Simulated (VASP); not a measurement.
Input of a VASP 6.6.1 run:

Contents of INCAR:

```
SYSTEM = Ca
PREC = Accurate
ENCUT = 520
EDIFF = 1E-7
ISMEAR = -1
SIGMA = 0.03
LREAL = .False.
LASPH = .True.
NELM = 100
ALGO = Normal
ISIF = 2
LWAVE = .False.
LCHARG = .False.
GGA = PE
NBANDS = 11
```

The input KPOINTS:

```
Automatic mesh
0
Gamma
  11 11 11
  0 0 0
```

The input POSCAR:

```
Ca
1.0
    0.0000000000      2.8163090599      2.8163090599
    2.8163090599      0.0000000000      2.8163090599
    2.8163090599      2.8163090599      0.0000000000
Ca
1
Direct
    0.0000000000      0.0000000000      0.0000000000
```

Potentials or basis: VASP PAW PBE potentials, release 64 (Ca_sv).

Run with:

```console
$ cat potpaw_PBE.64/Ca_sv/POTCAR > POTCAR
$ mpirun -np 1 vasp_std > vasp.out
```

(1) Predict the pressure.

(2) Predict the band gap on the k mesh.

Results:

(1) -0.9 GPa.

(2) zero (band 5 reaches 1.91 eV, above the bottom of band 6 at 1.59 eV).

The PBE single point behind this took 23 s (wall time) on one MPI rank of Intel Xeon Platinum 8259CL (Skylake/Cascade Lake). The host was shared, so the time is rough.
